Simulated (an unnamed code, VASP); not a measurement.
## Two plane-wave programs on Si48H18O

```
Si H O
1.0
     7.68059    7.68059    0.00000
    -7.68059    7.68059    0.00000
     0.00000    0.00000   23.42765
Si H O
48 18 1
Direct
  0.69898 0.29775 0.40758
  0.82054 0.68022 0.41009
  0.06248 0.94205 0.40883
  0.30511 0.19194 0.43055
  0.96681 0.53625 0.44084
  0.21731 0.78642 0.42472
  0.45940 0.03076 0.44418
  0.55171 0.44534 0.41728
  0.88011 0.38968 0.37703
  0.87768 0.87302 0.37485
  0.13552 0.12611 0.37512
  0.37549 0.36339 0.37719
  0.11542 0.62488 0.37833
  0.37509 0.88968 0.37636
  0.60489 0.11654 0.37934
  0.62752 0.62112 0.37521
  0.00095 0.25241 0.32263
  0.00651 0.74873 0.31344
  0.25053 0.99821 0.31289
  0.49951 0.24832 0.31511
  0.24850 0.49820 0.32427
  0.49874 0.75416 0.32272
  0.74421 0.00167 0.32267
  0.75149 0.49831 0.31336
  0.87310 0.12635 0.26463
  0.87744 0.62533 0.25778
  0.12506 0.87661 0.25660
  0.37525 0.12454 0.25730
  0.12636 0.37493 0.26296
  0.37420 0.62490 0.26495
  0.62570 0.87370 0.26254
  0.62241 0.37464 0.25856
  0.75032 0.24948 0.20302
  0.74979 0.75075 0.20234
  0.99648 0.00328 0.20284
  0.24906 0.25123 0.20222
  0.00266 0.49810 0.20222
  0.25188 0.74801 0.20272
  0.50170 0.99768 0.20212
  0.49719 0.50227 0.20317
  0.87500 0.37500 0.14551
  0.87500 0.87500 0.14551
  0.12500 0.12500 0.14551
  0.37500 0.37500 0.14551
  0.12500 0.62500 0.14551
  0.37500 0.87500 0.14551
  0.62500 0.12500 0.14551
  0.62500 0.62500 0.14551
  0.95163 0.29837 0.10671
  0.79837 0.45163 0.10671
  0.95163 0.79837 0.10671
  0.79837 0.95163 0.10671
  0.20163 0.04837 0.10671
  0.04837 0.20163 0.10671
  0.45163 0.29837 0.10671
  0.29837 0.45163 0.10671
  0.20163 0.54837 0.10671
  0.04837 0.70163 0.10671
  0.45163 0.79837 0.10671
  0.29837 0.95163 0.10671
  0.70163 0.04837 0.10671
  0.54837 0.20163 0.10671
  0.70163 0.54837 0.10671
  0.54837 0.70163 0.10671
  0.31112 0.80989 0.50942
  0.25620 0.23485 0.48725
  0.25077 0.75429 0.49269
```

Alike in both runs: task single point; functional LDA; k mesh 1 × 1 × 1; occupations gaussian, width 0.03 eV; no spin polarisation.

|  | VASP | unnamed code |
| --- | --- | --- |
| version | VASP 6.6.1 | unnamed code |
| potentials or method | VASP PAW LDA potentials, release 64 (Si, H, O) | scalar-relativistic, plane waves, PAW |
| plane-wave cutoff (eV) | 520 | 420 |
| valence electrons in the cell | 216 | 216 |

|  | VASP | unnamed code | unnamed code less VASP |
| --- | --- | --- | --- |
| rms of the force components (eV/Å) | 0.111 | 0.111 | -0.0004 |

LDA's correlation is that of Perdew and Zunger in VASP and of Perdew and Wang (1992) in the unnamed code.

Run times:

- unnamed code: 5.7 s of wall time on 1 NVIDIA H100 GPU, with 4 threads of an AMD EPYC 7R13 (Zen 3).

Each time is that of a single run on a shared host, so it is rough. A run may also have computed things that aren't shown. The unnamed code was a development build. These times show the scale of the cost.
